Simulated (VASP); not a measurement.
# ZrB2 (P6/mmm) in VASP: relaxation of cell and atoms with PBE

Aim: the relaxation of cell and atoms of ZrB2 with PBE.

All numbers are computed with VASP 6.6.1; they aren't measurements. Logs are shortened: lines on timing, memory, paths and dates and some standing lists are left out, and cuts for length are marked.

### Step 1. The cell of the first run

Symmetry: P6/mmm, No. 191, hexagonal system. Conventional cell: a = 3.171 Å, b = 3.171 Å, c = 3.541 Å, α = 90.00°, β = 90.00°, γ = 120.00°. Zr (site symmetry 6/mmm) has 12 B at 2.55 Å and 6 Zr at 3.17 Å within 3.4 Å. B (site symmetry -6m2) has 3 B at 1.83 Å within 2.4 Å.

### Step 2. Relaxation of cell and atoms, PBE

File INCAR:

```
PREC = Accurate
ENCUT = 500
EDIFF = 1E-7
ISMEAR = 1
SIGMA = 0.05
LREAL = False
LASPH = True
NELM = 120
ALGO = Normal
ISIF = 3
LWAVE = False
LCHARG = False
GGA = PE
IBRION = 2
NSW = 60
EDIFFG = -0.01
GGA_COMPAT = False
NELMIN = 4
```

File KPOINTS:

```
regular mesh
0
Gamma
  8 8 6
```

File POSCAR:

```
ZrB2
1.0
    3.1713453423      0.0000000000      0.0000000000
   -1.5856726712      2.7464656306      0.0000000000
    0.0000000000      0.0000000000      3.5414534700
Zr B
1 2
Direct
    0.0000000000      0.0000000000      0.0000000000
    0.3333333333      0.6666666667      0.5000000000
    0.6666666667      0.3333333333      0.5000000000
```

Potentials or basis: VASP PAW PBE potentials, release 64 (Zr_sv, B).

Launch:

```console
$ cat potpaw_PBE.64/Zr_sv/POTCAR potpaw_PBE.64/B/POTCAR > POTCAR
$ mpirun -np 1 vasp_std > vasp.out
```

OUTCAR:

```text
PREC = Accurate
   ENCUT = 500
   EDIFF = 1E-7
   ISMEAR = 1
   LREAL = False
   LASPH = True
   NELM = 120
   ISIF = 3
   GGA = PE
   IBRION = 2
   NSW = 60
   EDIFFG = -0.01
   NELMIN = 4

 ion  position               nearest neighbor table
   1  0.000  0.000  0.000-   2 2.55   3 2.55   2 2.55   3 2.55   3 2.55   3 2.55   2 2.55   2 2.55
                             3 2.55   3 2.55   2 2.55   2 2.55
   2  0.333  0.667  0.500-   3 1.83   3 1.83   3 1.83   1 2.55   1 2.55   1 2.55   1 2.55   1 2.55
                             1 2.55
   3  0.667  0.333  0.500-   2 1.83   2 1.83   2 1.83   1 2.55   1 2.55   1 2.55   1 2.55   1 2.55
                             1 2.55

  LATTYP: Found a hexagonal cell.
 ALAT       =     3.1713453423
 C/A-ratio  =     1.1167038237

  Lattice vectors:

 A1 = (   3.1713453423,   0.0000000000,   0.0000000000)
 A2 = (  -1.5856726712,   2.7464656306,   0.0000000000)
 A3 = (   0.0000000000,   0.0000000000,   3.5414534700)

Analysis of symmetry for initial positions (statically):
=====================================================================
 Subroutine PRICEL returns:
 Original cell was already a primitive cell.

 Routine SETGRP: Setting up the symmetry group for a
 hexagonal supercell.

 Subroutine GETGRP returns: Found 24 space group operations
 (whereof 24 operations were pure point group operations)
 out of a pool of 24 trial point group operations.

The static configuration has the point symmetry D_6h.

Analysis of symmetry for dynamics (positions and initial velocities):
=====================================================================
 Subroutine PRICEL returns:
 Original cell was already a primitive cell.

 Routine SETGRP: Setting up the symmetry group for a
 hexagonal supercell.

 Subroutine GETGRP returns: Found 24 space group operations
 (whereof 24 operations were pure point group operations)
 out of a pool of 24 trial point group operations.

The dynamic configuration has the point symmetry D_6h.

 Subroutine INISYM returns: Found 24 space group operations
 (whereof 24 operations are pure point group operations),
 and found     1 'primitive' translations

----------------------------------------------------------------------------------------

                                     Primitive cell

  volume of cell :      30.8460

  direct lattice vectors                    reciprocal lattice vectors
     3.171345342  0.000000000  0.000000000     0.315323590  0.182052160  0.000000000
    -1.585672671  2.746465631  0.000000000     0.000000000  0.364104320  0.000000000
     0.000000000  0.000000000  3.541453470     0.000000000  0.000000000  0.282369939

  length of vectors
     3.171345342  3.171345342  3.541453470     0.364104320  0.364104320  0.282369939

  position of ions in fractional coordinates (direct lattice)
     0.000000000  0.000000000  0.000000000
     0.333333333  0.666666667  0.500000000
     0.666666667  0.333333333  0.500000000

  ion indices of the primitive-cell ions
   primitive index   ion index
                 1           1
                 2           2
                 3           3

----------------------------------------------------------------------------------------

 KPOINTS: regular mesh

Automatic generation of k-mesh.
 Grid dimensions read from file:
 generate k-points for:    8    8    6

 Generating k-lattice:

  Cartesian coordinates                     Fractional coordinates (reciprocal lattice)
     0.039415449  0.022756520  0.000000000     0.125000000 -0.000000000  0.000000000
     0.000000000  0.045513040  0.000000000     0.000000000  0.125000000  0.000000000
     0.000000000  0.000000000  0.047061656     0.000000000  0.000000000  0.166666667

  Length of vectors
     0.045513040  0.045513040  0.047061656

  Shift w.r.t. Gamma in fractional coordinates (k-lattice)
     0.000000000  0.000000000  0.000000000

 Subroutine IBZKPT returns following result:
 ===========================================

 Found     40 irreducible k-points:

 Following reciprocal coordinates:
            Coordinates               Weight
  0.000000  0.000000  0.000000      1.000000
  0.125000  0.000000  0.000000      6.000000
  0.250000  0.000000  0.000000      6.000000
  0.375000 -0.000000  0.000000      6.000000
  0.500000  0.000000  0.000000      3.000000
  0.125000  0.125000  0.000000      6.000000
[... 16 lines left out ...]
  0.250000  0.000000  0.333333     12.000000
  0.375000 -0.000000  0.333333     12.000000
 [... further k-points ...]
   k-points           NKPTS =     40   k-points in BZ     NKDIM =     40   number of bands    NBANDS=     13
   number of dos      NEDOS =    301   number of ions     NIONS =      3
   total plane-waves  NPLWV =  16128
   dimension x,y,z NGX =    24 NGY =   24 NGZ =   28
   dimension x,y,z NGXF=    48 NGYF=   48 NGZF=   56
   ions per type =               1   2
   NGX,Y,Z   is equivalent  to a cutoff of  12.58, 12.58, 13.14 a.u.
   NGXF,Y,Z  is equivalent  to a cutoff of  25.16, 25.16, 26.29 a.u.
 SYSTEM =  unknown system
   PREC   = accura    normal or accurate (medium, high low for compatibility)
   ISTART =      0    job   : 0-new  1-cont  2-samecut
   ICHARG =      2    charge: 1-file 2-atom 10-const
   ISPIN  =      1    spin polarized calculation?
   LNONCOLLINEAR =      F non collinear calculations
   LSORBIT =      F    spin-orbit coupling
   LASPH  =      T    aspherical Exc in radial PAW
   ENCUT  =  500.0 eV  36.75 Ry    6.06 a.u.   5.78  5.78  6.46*2*pi/ulx,y,z
   NELM   =    120;   NELMIN=  4; NELMDL= -5     # of ELM steps
   EDIFF  = 0.1E-06   stopping-criterion for ELM
   LREAL  =      F    real-space projection
   EDIFFG = -.1E-01   stopping-criterion for IOM
   NSW    =     60    number of steps for IOM
   IBRION =      2    ionic relax: 0-MD 1-quasi-New 2-CG
   NFREE  =      1    steps in history (QN), initial steepest desc. (CG)
   ISIF   =      3    stress and relaxation
   ISYM   =      2    0-nonsym 1-usesym 2-fastsym
   POTIM  = 0.5000    time-step for ionic-motion
   TEBEG  =    0.0;   TEEND  =   0.0 temperature during run
   PSTRESS=    0.0 pullay stress
   NELECT =      18.0000    total number of electrons
   NUPDOWN=      -1.0000    fix difference up-down
   EMIN   =  10.00;   EMAX   =-10.00  energy-range for DOS
   EFERMI =   0.00;   METHOD = LEGACY
   ISMEAR =     1;   SIGMA  =   0.05  broadening in eV -4-tet -1-fermi 0-gaus
   EFERMI_NEDOS =   21; number of points for ismear=-14 and -15
   IALGO  =     38    algorithm
   IMIX   =      4    mixing-type and parameters
     AMIX     =   0.40;   BMIX     =  1.00
     AMIX_MAG =   1.60;   BMIX_MAG =  1.00
  volume/ion in A,a.u.               =      10.28        69.39
  Fermi-wavevector in a.u.,A,eV,Ry     =   1.368041  2.585223 25.463812  1.871537
  Thomas-Fermi vector in A             =   2.494041
   LORBIT       =      0    0 simple, 1 ext, 2 COOP (PROOUT), +10 PAW based schemes
   GGA     = PE    functional components
   LHFCALC =     F    Hartree Fock is set to
   AEXX    =    0.0000 exact exchange contribution
   IVDW    =     0    specifies the selected vdW correction
   LEPSILON=     F    determine dielectric tensor
   LRPA    =     F    only Hartree local field effects (RPA)
 conjugate gradient relaxation of ions
 non-spin polarized calculation
 Methfessel and Paxton  Order N= 1 SIGMA  =   0.05
  energy-cutoff  :      500.00
  volume of cell :       30.85
 maximum number of plane-waves:       794
 NGX is ok and might be reduce to    24

--------------------------------------- Ionic step        1  -------------------------------------------

 number of electron      18.0000000 magnetization

 Free energy of the ion-electron system (eV)
  ---------------------------------------------------
  ext. energy  EPLUGINS =         0.00000000
  ---------------------------------------------------
  free energy    TOTEN  =       -24.97637221 eV

  energy without entropy =      -24.97607633  energy(sigma->0) =      -24.97627358

------------------------ aborting loop because EDIFF is reached ----------------------------------------

  FORCE on cell =-STRESS in cart. coord.  units (eV):
  Direction    XX          YY          ZZ          XY          YZ          ZX
  --------------------------------------------------------------------------------------
  -------------------------------------------------------------------------------------
  Total        0.0279815      0.0279815      0.0476418     -0.0000000      0.0000000     -0.0000000
  in kB        1.4533904      1.4533904      2.4745667     -0.0000000      0.0000000     -0.0000000
  external PRESSURE =       1.7937825 kB  Pullay stress =       0.0000000 kB
[... 59 lines left out ...]
  energy  without entropy=      -24.9760691975  energy(sigma->0) =      -24.97626793

--------------------------------------- Ionic step        3  -------------------------------------------

 number of electron      18.0000000 magnetization

 Free energy of the ion-electron system (eV)
  ---------------------------------------------------
  ext. energy  EPLUGINS =         0.00000000
  ---------------------------------------------------
  free energy    TOTEN  =       -24.97638589 eV

  energy without entropy =      -24.97608899  energy(sigma->0) =      -24.97628692

 E-fermi :  10.6642     XC(G=0): -12.4241

 val. band max:       10.3133837592   @ k =   0.1250   0.0000   0.3333
 cond. band min:      10.6794701014   @ k =   0.3750   0.1250   0.0000
 fundamental gap:      0.3660863422
 Fermi energy:        10.6641575439

 k-point     1 :       0.0000    0.0000    0.0000
  band No.  band energies     occupation
      1     -38.1640      2.00000
      2     -16.3514      2.00000
      3     -15.7972      2.00000
      4     -15.7972      2.00000
      5      -2.2329      2.00000
      6       7.8735      2.00000
      7       7.8735      2.00000
      8       7.9018      2.00000
      9       8.1141      2.00000
     10      13.8661      0.00000
     11      13.8661      0.00000
     12      14.6221      0.00000
     13      14.6221      0.00000
[... 353 lines left out ...]
 k-point    24 :       0.3750   -0.0000    0.3333
  band No.  band energies     occupation
      1     -38.0528      2.00000
      2     -16.5554      2.00000
      3     -16.4270      2.00000
      4     -15.9520      2.00000
      5       0.4015      2.00000
      6       3.6365      2.00000
      7       6.4452      2.00000
      8       6.8255      2.00000
      9       8.1240      2.00000
     10      12.4127      0.00000
     11      14.2559      0.00000
     12      15.9487      0.00000
     13      15.9887      0.00000

 [... further k-points ...]

------------------------ aborting loop because EDIFF is reached ----------------------------------------

  FORCE on cell =-STRESS in cart. coord.  units (eV):
  Direction    XX          YY          ZZ          XY          YZ          ZX
  --------------------------------------------------------------------------------------
  -------------------------------------------------------------------------------------
  Total       -0.0045579     -0.0045579      0.0082605      0.0000000     -0.0000000      0.0000000
  in kB       -0.2365639     -0.2365639      0.4287345      0.0000000     -0.0000000      0.0000000
  external PRESSURE =      -0.0147977 kB  Pullay stress =       0.0000000 kB
[... 18 lines left out ...]
  FREE ENERGIE OF THE ION-ELECTRON SYSTEM (eV)
  ---------------------------------------------------
  free  energy   TOTEN  =       -24.9763858907 eV

  energy  without entropy=      -24.9760889900  energy(sigma->0) =      -24.97628692

 reached required accuracy - stopping structural energy minimisation
```

Wall time 25 s (1 thread of Intel Xeon 8481C, shared host); peak memory 0.15 GiB.

Results:

```
Free energy                           : -24.9764 eV
Relaxed volume                        : 10.29 Å³/atom
Relaxed cell                          : a = 3.172 Å, b = 3.172 Å, c = 3.543 Å, α = 90.00°, β = 90.00°, γ = 120.00°
Space group after relaxing (to 0.1 Å) : P6/mmm (No. 191)
Energy gained by relaxing             : 0.0 meV/atom
Ionic steps                           : 3
Pressure after relaxing               : 0.0 GPa
Band gap on the k mesh                : zero (bands 9 and 10 overlap by 0.58 eV)
```

Final structure:
```
CELL_PARAMETERS angstrom
3.17200 0.00000 0.00000
-1.58600 2.74703 0.00000
0.00000 0.00000 3.54269
ATOMIC_POSITIONS crystal
Zr 0.00000 0.00000 0.00000
B 0.33333 0.66667 0.50000
B 0.66667 0.33333 0.50000
```

The gap in the log of VASP goes by the Fermi energy; the results here count the filled bands.